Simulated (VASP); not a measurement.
# ZnS (P6_3mc) in VASP: notebook

Runs on ZnS. Level: PBE. Tasks: single point.

Everything below comes from runs of VASP 6.6.1. Logs are shortened: lines on timing, memory, paths and dates and some standing lists are left out, and cuts for length are marked.

### Step 1. The cell of the first run

Symmetry: P6_3mc, No. 186, hexagonal system. The conventional cell has a = 3.729 Å, b = 3.729 Å, c = 6.418 Å, α = 90.00°, β = 90.00°, γ = 120.00°. Within 3.1 Å of Zn (site symmetry 3m) lie 4 S at 2.31 to 2.37 Å. Within 3.1 Å of S (site symmetry 3m) lie 4 Zn at 2.31 to 2.37 Å.

### Step 2. Single point, PBE (biaxial strain in the a-b plane: -3.0 %)

File INCAR:

```
PREC = Accurate
ENCUT = 520
EDIFF = 1E-6
ISMEAR = 0
SIGMA = 0.02
LREAL = F
LASPH = T
NELM = 60
ALGO = Normal
ISIF = 2
LWAVE = F
LCHARG = F
GGA = PE
NBANDS = 26
```

File KPOINTS:

```
Automatic mesh
0
Gamma
  12 12 4
```

File POSCAR:

```
ZnS
1.0
    3.7287449274      0.0000000000      0.0000000000
   -1.8643724637      3.2291878314      0.0000000000
    0.0000000000      0.0000000000      6.4181266364
Zn S
2 2
Direct
    0.3333333333      0.6666666667      0.0031990266
    0.6666666667      0.3333333333      0.5031990266
    0.3333333333      0.6666666667      0.3718009734
    0.6666666667      0.3333333333      0.8718009734
```

Potentials or basis: VASP PAW PBE potentials, release 64 (Zn, S).

Started as:

```console
> cat potpaw_PBE.64/Zn/POTCAR potpaw_PBE.64/S/POTCAR > POTCAR
> mpirun -np 1 vasp_std > vasp.out
```

OUTCAR:

```text
PREC = Accurate
   ENCUT = 520
   EDIFF = 1E-6
   ISMEAR = 0
   LREAL = F
   LASPH = T
   NELM = 60
   ISIF = 2
   GGA = PE

 ion  position               nearest neighbor table
   1  0.333  0.667  0.003-   4 2.31   4 2.31   4 2.31   3 2.37
   2  0.667  0.333  0.503-   3 2.31   3 2.31   3 2.31   4 2.37
   3  0.333  0.667  0.372-   2 2.31   2 2.31   2 2.31   1 2.37
   4  0.667  0.333  0.872-   1 2.31   1 2.31   1 2.31   2 2.37

  LATTYP: Found a hexagonal cell.
 ALAT       =     3.7287449274
 C/A-ratio  =     1.7212565518

  Lattice vectors:

 A1 = (   3.7287449274,   0.0000000000,   0.0000000000)
 A2 = (  -1.8643724637,   3.2291878314,   0.0000000000)
 A3 = (   0.0000000000,   0.0000000000,   6.4181266364)

Analysis of symmetry for initial positions (statically):
=====================================================================
 Subroutine PRICEL returns:
 Original cell was already a primitive cell.

 Routine SETGRP: Setting up the symmetry group for a
 hexagonal supercell.

 Subroutine GETGRP returns: Found 12 space group operations
 (whereof  6 operations were pure point group operations)
 out of a pool of 24 trial point group operations.

The static configuration has the point symmetry C_3v.
 The point group associated with its full space group is C_6v.

Analysis of symmetry for dynamics (positions and initial velocities):
=====================================================================
 Subroutine PRICEL returns:
 Original cell was already a primitive cell.

 Routine SETGRP: Setting up the symmetry group for a
 hexagonal supercell.

 Subroutine GETGRP returns: Found 12 space group operations
 (whereof  6 operations were pure point group operations)
 out of a pool of 24 trial point group operations.

The dynamic configuration has the point symmetry C_3v.
 The point group associated with its full space group is C_6v.

 Subroutine INISYM returns: Found 12 space group operations
 (whereof  6 operations are pure point group operations),
 and found     1 'primitive' translations

----------------------------------------------------------------------------------------

                                     Primitive cell

  volume of cell :      77.2795

  direct lattice vectors                    reciprocal lattice vectors
     3.728744927  0.000000000  0.000000000     0.268186754  0.154837695  0.000000000
    -1.864372464  3.229187831  0.000000000     0.000000000  0.309675390  0.000000000
     0.000000000  0.000000000  6.418126636     0.000000000  0.000000000  0.155808705

[... 88 lines left out ...]
   LREAL  =      F    real-space projection
   EDIFFG = 0.1E-04   stopping-criterion for IOM
   NSW    =      0    number of steps for IOM
   IBRION =     -1    ionic relax: 0-MD 1-quasi-New 2-CG
   NFREE  =      0    steps in history (QN), initial steepest desc. (CG)
   ISIF   =      2    stress and relaxation
   ISYM   =      2    0-nonsym 1-usesym 2-fastsym
   POTIM  = 0.5000    time-step for ionic-motion
   TEBEG  =    0.0;   TEEND  =   0.0 temperature during run
   PSTRESS=    0.0 pullay stress
   NELECT =      36.0000    total number of electrons
   NUPDOWN=      -1.0000    fix difference up-down
   EMIN   =  10.00;   EMAX   =-10.00  energy-range for DOS
   EFERMI =   0.00;   METHOD = LEGACY
   ISMEAR =     0;   SIGMA  =   0.02  broadening in eV -4-tet -1-fermi 0-gaus
   EFERMI_NEDOS =   21; number of points for ismear=-14 and -15
   IALGO  =     38    algorithm
   IMIX   =      4    mixing-type and parameters
     AMIX     =   0.40;   BMIX     =  1.00
     AMIX_MAG =   1.60;   BMIX_MAG =  1.00
  volume/ion in A,a.u.               =      19.32       130.38
  Fermi-wavevector in a.u.,A,eV,Ry     =   1.269076  2.398206 21.912911  1.610553
  Thomas-Fermi vector in A             =   2.402137
   LORBIT       =      0    0 simple, 1 ext, 2 COOP (PROOUT), +10 PAW based schemes
   GGA     = PE    functional components
   LHFCALC =     F    Hartree Fock is set to
   AEXX    =    0.0000 exact exchange contribution
   IVDW    =     0    specifies the selected vdW correction
   LEPSILON=     F    determine dielectric tensor
   LRPA    =     F    only Hartree local field effects (RPA)
 non-spin polarized calculation
 Gauss-broadening in eV      SIGMA  =   0.02
  energy-cutoff  :      520.00
  volume of cell :       77.28
 maximum number of plane-waves:      2106
 NGX is ok and might be reduce to    28

 number of electron      35.9999989 magnetization

 Free energy of the ion-electron system (eV)
  ---------------------------------------------------
  ext. energy  EPLUGINS =         0.00000000
  ---------------------------------------------------
  free energy    TOTEN  =       -13.61710156 eV

  energy without entropy =      -13.61710156  energy(sigma->0) =      -13.61710156

 E-fermi :   2.5364     XC(G=0):  -9.7282

 val. band max:        2.4063607364   @ k =   0.0000   0.0000   0.0000
 cond. band min:       4.5008078819   @ k =   0.0000   0.0000   0.0000
 fundamental gap:      2.0944471455
 Fermi energy:         2.5364397465

 k-point     1 :       0.0000    0.0000    0.0000
  band No.  band energies     occupation
      1     -10.9864      2.00000
      2     -10.1142      2.00000
      3      -4.1210      2.00000
      4      -4.0930      2.00000
      5      -4.0930      2.00000
      6      -4.0117      2.00000
[... 685 lines left out ...]
     25      11.2498      0.00000
     26      12.2595      0.00000

 [... further k-points ...]

------------------------ aborting loop because EDIFF is reached ----------------------------------------

  FORCE on cell =-STRESS in cart. coord.  units (eV):
  Direction    XX          YY          ZZ          XY          YZ          ZX
  --------------------------------------------------------------------------------------
  -------------------------------------------------------------------------------------
  Total        2.5686249      2.5686249     -0.1207597      0.0000000     -0.0000000      0.0000000
  in kB       53.2533591     53.2533591     -2.5036194      0.0000000     -0.0000000      0.0000000
  external PRESSURE =      34.6676996 kB  Pullay stress =       0.0000000 kB

 VOLUME and BASIS-vectors are now :
 -----------------------------------------------------------------------------
  energy-cutoff  :      520.00
  volume of cell :       77.28
      direct lattice vectors                 reciprocal lattice vectors
     3.728744927  0.000000000  0.000000000     0.268186754  0.154837695  0.000000000
    -1.864372464  3.229187831  0.000000000     0.000000000  0.309675390  0.000000000
     0.000000000  0.000000000  6.418126636     0.000000000  0.000000000  0.155808705

 POSITION                                       TOTAL-FORCE (eV/Angst)
 -----------------------------------------------------------------------------------
     -0.00000      2.15279      0.02053        -0.000000      0.000000      0.117964
      1.86437      1.07640      3.22960         0.000000      0.000000      0.117964
     -0.00000      2.15279      2.38627         0.000000     -0.000000     -0.117964
      1.86437      1.07640      5.59533        -0.000000     -0.000000     -0.117964
 -----------------------------------------------------------------------------------
    total drift:                               -0.000001     -0.000002     -0.003183

  FREE ENERGIE OF THE ION-ELECTRON SYSTEM (eV)
  ---------------------------------------------------
  free  energy   TOTEN  =       -13.6171015636 eV

  energy  without entropy=      -13.6171015636  energy(sigma->0) =      -13.61710156
```

OSZICAR:

```text
N       E                     dE             d eps       ncg     rms          rms(c)
DAV:   1     0.244376956443E+03    0.24438E+03   -0.17098E+04  2964   0.169E+03
DAV:   2     0.100907552055E+02   -0.23429E+03   -0.22413E+03  3020   0.350E+02
DAV:   3    -0.138838149881E+02   -0.23975E+02   -0.23725E+02  3514   0.112E+02
DAV:   4    -0.144758262009E+02   -0.59201E+00   -0.59057E+00  3444   0.175E+01
DAV:   5    -0.144847624959E+02   -0.89363E-02   -0.89337E-02  3550   0.214E+00    0.102E+01
DAV:   6    -0.136287901282E+02    0.85597E+00   -0.16431E+00  4464   0.375E+01    0.777E+00
DAV:   7    -0.136243019197E+02    0.44882E-02   -0.12981E+00  3124   0.668E+00    0.346E+00
DAV:   8    -0.136165273894E+02    0.77745E-02   -0.36692E-02  3678   0.171E+00    0.993E-01
DAV:   9    -0.136167686216E+02   -0.24123E-03   -0.10297E-02  4000   0.128E+00    0.237E-01
DAV:  10    -0.136168966561E+02   -0.12803E-03   -0.57920E-04  3466   0.343E-01    0.957E-02
DAV:  11    -0.136170983191E+02   -0.20166E-03   -0.30726E-04  3056   0.125E-01    0.515E-02
DAV:  12    -0.136170984160E+02   -0.96895E-07   -0.18284E-05  3686   0.513E-02    0.120E-02
DAV:  13    -0.136171006416E+02   -0.22255E-05   -0.27585E-06  2914   0.134E-02    0.862E-03
DAV:  14    -0.136171015636E+02   -0.92200E-06   -0.15380E-06  2568   0.114E-02
   1 F= -.13617102E+02 E0= -.13617102E+02  d E =-.166612E-22
```

Wall time 41 s (1 thread of AMD EPYC 9R45 (Zen 5), shared host); peak memory 0.21 GiB.

Results:

```
Free energy            : -13.6171 eV
Pressure               : 3.5 GPa
Largest force          : 0.118 eV/Å
Band gap on the k mesh : 2.09 eV
```

Forces in eV/Å, atoms in the order of the input:
```
Zn   0.000  0.000  0.118
Zn   0.000  0.000  0.118
S    0.000  0.000 -0.118
S    0.000  0.000 -0.118
```

Stress tensor (GPa, compression positive):
```
 5.33  0.00  0.00
 0.00  5.33  0.00
 0.00  0.00 -0.25
```

Levels at points of the mesh, in eV from the valence-band top:
```csv
k point,band 16,band 17,band 18,band 19,band 20,band 21
"(0.00, 0.00, 0.00)",-0.33,0.00,0.00,2.09,3.47,6.09
"(0.50, 0.00, 0.00)",-2.20,-1.87,-0.95,3.80,4.10,4.82
"(0.00, 0.00, 0.50)",-0.43,-0.43,-0.43,3.76,3.76,6.53
"(0.50, 0.00, 0.50)",-1.92,-1.63,-1.63,3.34,3.34,5.13
```

Caveat: the cell differs from its parent crystal (biaxial strain in the a-b plane: -3.0 %); the stress differs along the axes, from -0 to 5 GPa.

### Step 3. Single point, PBE (biaxial strain in the a-b plane: -3.0 %, then relaxed in part)

File INCAR:

```
PREC = Accurate
ENCUT = 520
EDIFF = 1E-7
ISMEAR = 0
SIGMA = 0.02
LREAL = F
LASPH = T
NELM = 100
ALGO = Normal
ISIF = 2
LWAVE = F
LCHARG = T
GGA = PE
LELF = T
LVHAR = T
NBANDS = 26
```

File KPOINTS:

```
regular mesh
0
Gamma
  12 12 4
```

File POSCAR:

```
ZnS
1.0
    3.7287449274      0.0000000000      0.0000000000
   -1.8643724637      3.2291878314      0.0000000000
    0.0000000000      0.0000000000      6.4183997323
Zn S
2 2
Direct
    0.3333333333      0.6666666667      0.0047745041
    0.6666666667      0.3333333333      0.5047745041
    0.3333333333      0.6666666667      0.3702254959
    0.6666666667      0.3333333333      0.8702254959
```

Potentials or basis: VASP PAW PBE potentials, release 64 (Zn, S).

Started as:

```console
> cat potpaw_PBE.64/Zn/POTCAR potpaw_PBE.64/S/POTCAR > POTCAR
> mpirun -np 1 vasp_std > vasp.out
```

OUTCAR:

```text
PREC = Accurate
   ENCUT = 520
   EDIFF = 1E-7
   ISMEAR = 0
   LREAL = F
   LASPH = T
   NELM = 100
   ISIF = 2
   GGA = PE

 ion  position               nearest neighbor table
   1  0.333  0.667  0.005-   4 2.32   4 2.32   4 2.32   3 2.35
   2  0.667  0.333  0.505-   3 2.32   3 2.32   3 2.32   4 2.35
   3  0.333  0.667  0.370-   2 2.32   2 2.32   2 2.32   1 2.35
   4  0.667  0.333  0.870-   1 2.32   1 2.32   1 2.32   2 2.35

  LATTYP: Found a hexagonal cell.
 ALAT       =     3.7287449274
[... 895 lines left out ...]

  FORCE on cell =-STRESS in cart. coord.  units (eV):
  Direction    XX          YY          ZZ          XY          YZ          ZX
  --------------------------------------------------------------------------------------
  -------------------------------------------------------------------------------------
  Total        2.3939338      2.3939338      0.0868599      0.0000000      0.0000000      0.0000000
  in kB       49.6295088     49.6295088      1.8007232      0.0000000      0.0000000      0.0000000
  external PRESSURE =      33.6865803 kB  Pullay stress =       0.0000000 kB

 VOLUME and BASIS-vectors are now :
 -----------------------------------------------------------------------------
  energy-cutoff  :      520.00
  volume of cell :       77.28
      direct lattice vectors                 reciprocal lattice vectors
     3.728744927  0.000000000  0.000000000     0.268186754  0.154837695  0.000000000
    -1.864372464  3.229187831  0.000000000     0.000000000  0.309675390  0.000000000
     0.000000000  0.000000000  6.418399732     0.000000000  0.000000000  0.155802076

 POSITION                                       TOTAL-FORCE (eV/Angst)
 -----------------------------------------------------------------------------------
     -0.00000      2.15279      0.03064         0.000000      0.000000      0.002484
      1.86437      1.07640      3.23984        -0.000000     -0.000000      0.002484
     -0.00000      2.15279      2.37626        -0.000000     -0.000000     -0.002484
      1.86437      1.07640      5.58546        -0.000000      0.000000     -0.002484
 -----------------------------------------------------------------------------------
    total drift:                               -0.000001     -0.000001     -0.000613

  FREE ENERGIE OF THE ION-ELECTRON SYSTEM (eV)
  ---------------------------------------------------
  free  energy   TOTEN  =       -13.6195647681 eV

  energy  without entropy=      -13.6195647681  energy(sigma->0) =      -13.61956477
```

Run time: 46 s. Hardware: 1 thread of AMD EPYC 9R45 (Zen 5), shared host; peak memory 0.21 GiB.

Results:

```
Free energy            : -13.6196 eV
Pressure               : 3.4 GPa
Band gap on the k mesh : 2.08 eV
```

Forces in eV/Å, atoms in the order of the input:
```
Zn   0.000  0.000  0.002
Zn   0.000  0.000  0.002
S    0.000  0.000 -0.002
S    0.000  0.000 -0.002
```

Caveat: the cell differs from its parent crystal (biaxial strain in the a-b plane: -3.0 %, then relaxed in part); the cell stands under pressure.

### Step 4. Single point, PBE (biaxial strain in the a-b plane: -2.0 %, then relaxed in part)

File INCAR:

```
SYSTEM = ZnS
ALGO = Normal
EDIFF = 1E-6
ENCUT = 520
GGA = PE
ISIF = 2
ISMEAR = 0
LASPH = .True.
LCHARG = .False.
LREAL = .False.
LWAVE = .False.
NBANDS = 26
NELM = 80
PREC = Accurate
SIGMA = 0.02
```

File KPOINTS:

```
k-points
0
Gamma
  12 12 4
  0 0 0
```

File POSCAR:

```
ZnS
1.0
    3.7671855968      0.0000000000      0.0000000000
   -1.8835927984      3.2624784276      0.0000000000
    0.0000000000      0.0000000000      6.3801083357
Zn S
2 2
Direct
    0.3333333333      0.6666666667      0.0031990266
    0.6666666667      0.3333333333      0.5031990266
    0.3333333333      0.6666666667      0.3718009734
    0.6666666667      0.3333333333      0.8718009734
```

Started as:

```console
> cat potpaw_PBE.64/Zn/POTCAR potpaw_PBE.64/S/POTCAR > POTCAR
> mpirun -np 1 vasp_std > vasp.out
```

Run time: 41 s. Hardware: 1 thread of AMD EPYC 9R45 (Zen 5), shared host; peak memory 0.21 GiB.

The run converged. Its results:

| Quantity | Value |
| --- | --- |
| Free energy | -13.6602 eV |
| Pressure | 2.2 GPa |
| Band gap on the k mesh | 2.10 eV |

Stress tensor (GPa, compression positive):
```
3.27 0.00 0.00
0.00 3.27 0.00
0.00 0.00 0.15
```

Levels at points of the mesh, in eV from the valence-band top:
```tsv
k point	band 16	band 17	band 18	band 19	band 20	band 21
(0.00, 0.00, 0.00)	-0.25	0.00	0.00	2.10	3.34	6.25
(0.50, 0.00, 0.00)	-2.19	-1.81	-0.90	3.77	4.13	4.91
(0.00, 0.00, 0.50)	-0.44	-0.44	-0.44	3.67	3.67	6.62
(0.50, 0.00, 0.50)	-1.82	-1.59	-1.59	3.40	3.40	5.18
```

Caveat: the cell differs from its parent crystal (biaxial strain in the a-b plane: -2.0 %, then relaxed in part).

[end of part 1 of 2]
